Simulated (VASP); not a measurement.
A run of VASP 6.6.1 is set up as follows.

INCAR

```
SYSTEM = SiTe2
PREC     = Accurate       ! precision mode
ENCUT    = 500            ! plane-wave cutoff, eV
EDIFF    = 1E-6           ! SCF threshold, eV
ISMEAR   = 0              ! smearing method
SIGMA    = 0.01           ! smearing width, eV
LREAL    = .False.        ! projectors in reciprocal space
LASPH    = .True.         ! aspherical terms in the spheres
NELM     = 120            ! most SCF steps
ALGO     = Normal         ! electronic algorithm
ISIF     = 2              ! what is computed and relaxed
LWAVE    = .False.        ! write WAVECAR
LCHARG   = .True.         ! write CHGCAR
LELF     = .True.         ! ELF
LVHAR    = .True.       
NBANDS   = 15             ! bands
GGA_COMPAT= .False.
```

The input KPOINTS:

```
Automatic mesh
0
Gamma
  6 6 3
  0 0 0
```

The input POSCAR:

```
SiTe2
1.0
    3.7235486277      0.0000000000      0.0000000000
   -1.8617743139      3.2246877038      0.0000000000
    0.0000000000      0.0000000000      6.4155916122
Si Te
1 2
Direct
    0.0000000000      0.0000000000      0.0000000000
    0.3333333333      0.6666666667      0.2536466235
    0.6666666667      0.3333333333      0.7463533765
```

Potentials or basis: VASP PAW LDA potentials, release 64 (Si, Te).

Run with:

```bash
$ cat potpaw_LDA.64/Si/POTCAR potpaw_LDA.64/Te/POTCAR > POTCAR
$ mpirun -np 1 vasp_std > vasp.out
```

Question: What does it give for the band gap on the k mesh?

Answer: Zero (bands 8 and 9 overlap by 1.01 eV).

Question: What does it give for the pressure?

Answer: 0.2 GPa.

Stress tensor (GPa, compression positive):
```
0.20 0.00 0.00
0.00 0.20 0.00
0.00 0.00 0.29
```

Caveat: spin-orbit coupling is left out, which moves the levels of the heavy elements.

Cost: the LDA single point behind this (3 atoms in its input) needed 15 s of wall time on one MPI rank of Intel Xeon (Emerald Rapids). The host was shared with other jobs, which can slow a run.
